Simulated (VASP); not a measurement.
# Cd2Ni3O8 (C2/m) in VASP: single point with LDA

Aim: the single point of Cd2Ni3O8 with LDA.

Everything below comes from runs of VASP 6.6.1. Logs are shortened: lines on timing, memory, paths and dates and some standing lists are left out, and cuts for length are marked.

## (1) The cell of the first run

Symmetry: C2/m, No. 12, monoclinic system. Conventional cell: a = 10.785 Å, b = 5.797 Å, c = 4.923 Å, α = 90.00°, β = 109.51°, γ = 90.00°. Within 2.5 Å of Ni (site symmetry 2) lie 6 O at 1.85 to 1.90 Å. Within 2.5 Å of Ni (site symmetry 2/m) lie 6 O at 1.85 to 1.87 Å. Within 2.5 Å of O (site symmetry m) lie 3 Ni at 1.87 to 1.90 Å and 3 O at 2.30 to 2.36 Å and 1 Cd at 2.49 Å. Within 2.9 Å of O (site symmetry 1) lie 2 Ni at 1.85 Å and 2 Cd at 2.20 to 2.52 Å and 7 O at 2.36 to 2.88 Å. Within 2.5 Å of O (site symmetry m) lie 2 Ni at 1.86 Å and 1 Cd at 2.16 Å and 1 O at 2.47 Å. Cd (site symmetry m) has 6 O at 2.16 to 2.52 Å within 2.9 Å.

## (2) Single point, LDA

INCAR

```
PREC = Accurate ; ENCUT = 520
EDIFF = 1E-6 ; ISMEAR = -1
SIGMA = 0.1 ; LREAL = F
LASPH = T ; NELM = 100
ALGO = Normal ; ISIF = 2
LWAVE = F ; LCHARG = T
LELF = T ; LVHAR = T
NBANDS = 63
```

KPOINTS

```
regular mesh
0
Gamma
  5 5 5
```

POSCAR

```
Cd2Ni3O8
1.0
    0.0000000000      5.7969520000      0.0000000000
    5.3927230000     -2.8984760000      0.0000000000
    1.6440170000      0.0000000000     -4.6399770000
Ni O Cd
3 8 2
Direct
    0.2610000000      0.0000000000      0.0000000000
    0.7390000000      0.0000000000      0.0000000000
    0.0000000000      0.0000000000      0.5000000000
    0.0820000000      0.1640000000      0.1010000000
    0.9180000000      0.8360000000      0.8990000000
    0.3240000000      0.1820000000      0.6100000000
    0.1420000000      0.8180000000      0.3900000000
    0.6760000000      0.8180000000      0.3900000000
    0.8580000000      0.1820000000      0.6100000000
    0.6010000000      0.2020000000      0.0660000000
    0.3990000000      0.7980000000      0.9340000000
    0.7202000000      0.4404000000      0.3430000000
    0.2798000000      0.5596000000      0.6570000000
```

Potentials or basis: VASP PAW LDA potentials, release 64 (Ni, O, Cd).

Launch:

```sh
$ cat potpaw_LDA.64/Ni/POTCAR potpaw_LDA.64/O/POTCAR potpaw_LDA.64/Cd/POTCAR > POTCAR
$ mpirun -np 1 vasp_std > vasp.out
```

OUTCAR:

```text
PREC = Accurate
   ENCUT = 520
   EDIFF = 1E-6
   ISMEAR = -1
   LREAL = F
   LASPH = T
   NELM = 100
   ISIF = 2

 ion  position               nearest neighbor table
   1  0.261  0.000  0.000-   7 1.85   6 1.85  10 1.86  11 1.86   4 1.90   5 1.90   2 2.77   3 2.89
                             3 2.89   2 3.03  13 3.29  12 3.29
   2  0.739  0.000  0.000-   9 1.85   8 1.85  10 1.86  11 1.86   4 1.90   5 1.90   1 2.77   3 2.89
                             3 2.89   1 3.03  13 3.29  12 3.29
   3  0.000  0.000  0.500-   6 1.85   8 1.85   7 1.85   9 1.85   4 1.87   5 1.87   1 2.89   2 2.89
                             1 2.89   2 2.89  13 3.36  12 3.36
   4  0.082  0.164  0.101-   3 1.87   2 1.90   1 1.90  13 2.49
   5  0.918  0.836  0.899-   3 1.87   2 1.90   1 1.90  12 2.49
   6  0.324  0.182  0.610-   1 1.85   3 1.85  12 2.20  13 2.52
   7  0.142  0.818  0.390-   1 1.85   3 1.85  13 2.20  12 2.52
   8  0.676  0.818  0.390-   2 1.85   3 1.85  13 2.20  12 2.52
   9  0.858  0.182  0.610-   2 1.85   3 1.85  12 2.20  13 2.52
  10  0.601  0.202  0.066-   1 1.86   2 1.86  12 2.16
  11  0.399  0.798  0.934-   1 1.86   2 1.86  13 2.16
  12  0.720  0.440  0.343-  10 2.16   9 2.20   6 2.20   5 2.49   8 2.52   7 2.52   1 3.29   2 3.29
                             3 3.36  13 3.44  13 3.44
  13  0.280  0.560  0.657-  11 2.16   7 2.20   8 2.20   4 2.49   6 2.52   9 2.52   1 3.29   2 3.29
                             3 3.36  12 3.44  12 3.44

  LATTYP: Found a base centered monoclinic cell.
 ALAT       =    10.7854460000
 B/A-ratio  =     0.5374791177
 C/A-ratio  =     0.4564131205
 COS(beta)  =    -0.3339720133

  Lattice vectors:

 A1 = (  -5.3927230000,  -2.8984760000,   0.0000000000)
 A2 = (  -5.3927230000,   2.8984760000,   0.0000000000)
 A3 = (   1.6440170000,   0.0000000000,  -4.6399770000)

Analysis of symmetry for initial positions (statically):
=====================================================================
 Subroutine PRICEL returns:
 Original cell was already a primitive cell.

 Routine SETGRP: Setting up the symmetry group for a
 base centered monoclinic supercell.

 Subroutine GETGRP returns: Found  4 space group operations
 (whereof  4 operations were pure point group operations)
 out of a pool of  4 trial point group operations.

The static configuration has the point symmetry C_2h.

Analysis of symmetry for dynamics (positions and initial velocities):
=====================================================================
 Subroutine PRICEL returns:
 Original cell was already a primitive cell.

 Routine SETGRP: Setting up the symmetry group for a
 base centered monoclinic supercell.

 Subroutine GETGRP returns: Found  4 space group operations
 (whereof  4 operations were pure point group operations)
 out of a pool of  4 trial point group operations.

The dynamic configuration has the point symmetry C_2h.

 Subroutine INISYM returns: Found  4 space group operations
 (whereof  4 operations are pure point group operations),
 and found     1 'primitive' translations

----------------------------------------------------------------------------------------

                                     Primitive cell

  volume of cell :     145.0520

  direct lattice vectors                    reciprocal lattice vectors
     0.000000000  5.796952000  0.000000000     0.092717538  0.172504447  0.032851285
     5.392723000 -2.898476000  0.000000000     0.185435076  0.000000000  0.065702571
     1.644017000  0.000000000 -4.639977000     0.000000000  0.000000000 -0.215518310

  length of vectors
     5.796952000  6.122305487  4.922619065     0.198578783  0.196730768  0.215518310

  position of ions in fractional coordinates (direct lattice)
     0.261000000  0.000000000  0.000000000
     0.739000000  0.000000000  0.000000000
     0.000000000  0.000000000  0.500000000
     0.082000000  0.164000000  0.101000000
     0.918000000  0.836000000  0.899000000
     0.324000000  0.182000000  0.610000000
     0.142000000  0.818000000  0.390000000
     0.676000000  0.818000000  0.390000000
     0.858000000  0.182000000  0.610000000
     0.601000000  0.202000000  0.066000000
[... 26 lines left out ...]
 generate k-points for:    5    5    5

 Generating k-lattice:

  Cartesian coordinates                     Fractional coordinates (reciprocal lattice)
     0.018543508  0.034500889  0.006570257     0.200000000  0.000000000  0.000000000
     0.037087015  0.000000000  0.013140514     0.000000000  0.200000000  0.000000000
     0.000000000  0.000000000 -0.043103662     0.000000000  0.000000000  0.200000000

  Length of vectors
     0.039715757  0.039346154  0.043103662

  Shift w.r.t. Gamma in fractional coordinates (k-lattice)
     0.000000000  0.000000000  0.000000000

 Subroutine IBZKPT returns following result:
 ===========================================

 Found     39 irreducible k-points:

 Following reciprocal coordinates:
            Coordinates               Weight
  0.000000  0.000000  0.000000      1.000000
  0.200000 -0.000000  0.000000      4.000000
  0.400000 -0.000000  0.000000      4.000000
  0.000000  0.200000  0.000000      2.000000
  0.200000  0.200000  0.000000      4.000000
  0.400000  0.200000  0.000000      4.000000
[... 16 lines left out ...]
  0.200000 -0.400000  0.200000      4.000000
  0.000000 -0.200000  0.200000      2.000000
 [... further k-points ...]
   k-points           NKPTS =     39   k-points in BZ     NKDIM =     39   number of bands    NBANDS=     63
   number of dos      NEDOS =    301   number of ions     NIONS =     13
   total plane-waves  NPLWV =  92160
   dimension x,y,z NGX =    48 NGY =   48 NGZ =   40
   dimension x,y,z NGXF=    96 NGYF=   96 NGZF=   80
   ions per type =               3   8   2
   NGX,Y,Z   is equivalent  to a cutoff of  13.77, 13.03, 13.51 a.u.
   NGXF,Y,Z  is equivalent  to a cutoff of  27.53, 26.07, 27.02 a.u.
 SYSTEM =  unknown system
   PREC   = accura    normal or accurate (medium, high low for compatibility)
   ISTART =      0    job   : 0-new  1-cont  2-samecut
   ICHARG =      2    charge: 1-file 2-atom 10-const
   ISPIN  =      1    spin polarized calculation?
   LNONCOLLINEAR =      F non collinear calculations
   LSORBIT =      F    spin-orbit coupling
   LASPH  =      T    aspherical Exc in radial PAW
   ENCUT  =  520.0 eV  38.22 Ry    6.18 a.u.  10.78 11.38  9.15*2*pi/ulx,y,z
   NELM   =    100;   NELMIN=  2; NELMDL= -5     # of ELM steps
   EDIFF  = 0.1E-05   stopping-criterion for ELM
   LREAL  =      F    real-space projection
   EDIFFG = 0.1E-04   stopping-criterion for IOM
   NSW    =      0    number of steps for IOM
   IBRION =     -1    ionic relax: 0-MD 1-quasi-New 2-CG
   NFREE  =      0    steps in history (QN), initial steepest desc. (CG)
   ISIF   =      2    stress and relaxation
   ISYM   =      2    0-nonsym 1-usesym 2-fastsym
   POTIM  = 0.5000    time-step for ionic-motion
   TEBEG  =    0.0;   TEEND  =   0.0 temperature during run
   PSTRESS=    0.0 pullay stress
   NELECT =     102.0000    total number of electrons
   NUPDOWN=      -1.0000    fix difference up-down
   EMIN   =  10.00;   EMAX   =-10.00  energy-range for DOS
   EFERMI =   0.00;   METHOD = LEGACY
   ISMEAR =    -1;   SIGMA  =   0.10  broadening in eV -4-tet -1-fermi 0-gaus
   EFERMI_NEDOS =   21; number of points for ismear=-14 and -15
   IALGO  =     38    algorithm
   IMIX   =      4    mixing-type and parameters
     AMIX     =   0.40;   BMIX     =  1.00
     AMIX_MAG =   1.60;   BMIX_MAG =  1.00
  volume/ion in A,a.u.               =      11.16        75.30
  Fermi-wavevector in a.u.,A,eV,Ry     =   1.455795  2.751054 28.835374  2.119340
  Thomas-Fermi vector in A             =   2.572788
   LORBIT       =      0    0 simple, 1 ext, 2 COOP (PROOUT), +10 PAW based schemes
   GGA     = CA    functional components
   LHFCALC =     F    Hartree Fock is set to
   AEXX    =    0.0000 exact exchange contribution
   IVDW    =     0    specifies the selected vdW correction
   LEPSILON=     F    determine dielectric tensor
   LRPA    =     F    only Hartree local field effects (RPA)
 non-spin polarized calculation
  energy-cutoff  :      520.00
  volume of cell :      145.05
 maximum number of plane-waves:      3927
 NGX is ok and might be reduce to    48
   NGX = 21   NGY = 23   NGZ = 19

 number of electron     101.9999992 magnetization

 Free energy of the ion-electron system (eV)
  ---------------------------------------------------
  ext. energy  EPLUGINS =         0.00000000
  ---------------------------------------------------
  free energy    TOTEN  =       -78.87014390 eV

  energy without entropy =      -78.80210906  energy(sigma->0) =      -78.83612648

 E-fermi :   2.9966     XC(G=0): -11.7343

 val. band max:        2.7601196327   @ k =   0.2000  -0.0000   0.0000
 cond. band min:       3.1579329816   @ k =  -0.4000   0.2000   0.4000
 fundamental gap:      0.3978133489
 Fermi energy:         2.9965950669

 k-point     1 :       0.0000    0.0000    0.0000
  band No.  band energies     occupation
      1     -16.6795      2.00000
      2     -14.9419      2.00000
      3     -14.7990      2.00000
      4     -14.6244      2.00000
      5     -14.4031      2.00000
      6     -14.2415      2.00000
[... 1573 lines left out ...]
     62      11.6370      0.00000
     63      11.8173      0.00000

 [... further k-points ...]

------------------------ aborting loop because EDIFF is reached ----------------------------------------

  FORCE on cell =-STRESS in cart. coord.  units (eV):
  Direction    XX          YY          ZZ          XY          YZ          ZX
  --------------------------------------------------------------------------------------
  -------------------------------------------------------------------------------------
  Total       -5.8384044     -9.1002786     -6.4701207      0.0000000      0.0000000      1.6422536
  in kB      -64.4883276   -100.5174876    -71.4659743      0.0000000      0.0000000     18.1395776
  external PRESSURE =     -78.8239298 kB  Pullay stress =       0.0000000 kB

 VOLUME and BASIS-vectors are now :
 -----------------------------------------------------------------------------
  energy-cutoff  :      520.00
  volume of cell :      145.05
      direct lattice vectors                 reciprocal lattice vectors
     0.000000000  5.796952000  0.000000000     0.092717538  0.172504447  0.032851285
     5.392723000 -2.898476000  0.000000000     0.185435076  0.000000000  0.065702571
     1.644017000  0.000000000 -4.639977000     0.000000000  0.000000000 -0.215518310

 POSITION                                       TOTAL-FORCE (eV/Angst)
 -----------------------------------------------------------------------------------
      0.00000      1.51300      0.00000        -0.000000     -0.798993      0.000000
      0.00000      4.28395      0.00000        -0.000000      0.798993      0.000000
      0.82201      0.00000     -2.31999        -0.000000     -0.000000      0.000000
      1.05045      0.00000     -0.46864         1.480728     -0.000000      0.496150
      5.98629      2.89848     -4.17134        -1.480728     -0.000000     -0.496150
      1.98433      1.35069     -2.83039         1.198788     -0.500686     -0.116605
      5.05241     -1.54779     -1.80959        -1.198788     -0.500686      0.116605
      5.05241      1.54779     -1.80959        -1.198788      0.500686      0.116605
      1.98433      4.44626     -2.83039         1.198788      0.500686     -0.116605
      1.19784      2.89848     -0.30624        -0.912400     -0.000000      1.029864
      5.83890      0.00000     -4.33374         0.912400     -0.000000     -1.029864
      2.93885      2.89848     -1.59151         0.543179     -0.000000     -0.009609
      4.09789      0.00000     -3.04846        -0.543179     -0.000000      0.009609
 -----------------------------------------------------------------------------------
    total drift:                                0.000000      0.000000     -0.000000

  FREE ENERGIE OF THE ION-ELECTRON SYSTEM (eV)
  ---------------------------------------------------
  free  energy   TOTEN  =       -78.8701439033 eV

  energy  without entropy=      -78.8021090581  energy(sigma->0) =      -78.83612648
```

Run time: 12 min. Hardware: 1 thread of AMD EPYC 7R13 (Zen 3), shared host; peak memory 0.39 GiB.

What came out:

```yaml
Free_energy: -78.8701 eV
Pressure: -7.9 GPa
Largest_force: 1.562 eV/Å
Band_gap_on_the_k_mesh: 0.40 eV (least direct gap 0.53 eV)
```

Forces on the atoms (eV/Å):
```
Ni   0.000 -0.799  0.000
Ni   0.000  0.799  0.000
Ni   0.000  0.000  0.000
O    1.481  0.000  0.496
O   -1.481  0.000 -0.496
O    1.199 -0.501 -0.117
O   -1.199 -0.501  0.117
O   -1.199  0.501  0.117
O    1.199  0.501 -0.117
O   -0.912  0.000  1.030
O    0.912  0.000 -1.030
Cd   0.543  0.000 -0.010
Cd  -0.543  0.000  0.010
```

Stress tensor (GPa, compression positive):
```
 -6.45   0.00   1.81
  0.00 -10.05   0.00
  1.81   0.00  -7.15
```

Levels at points of the mesh, in eV from the valence-band top:
| k point | band 49 | band 50 | band 51 | band 52 | band 53 | band 54 |
| --- | --- | --- | --- | --- | --- | --- |
| (0.00, 0.00, 0.00) | -0.40 | -0.13 | -0.09 | 0.66 | 0.80 | 1.38 |

Caveat: the cell stands under tension; the run has no spin polarisation; forces of over 1 eV/Å act on the atoms, so gaps and moduli don't describe the material at rest.
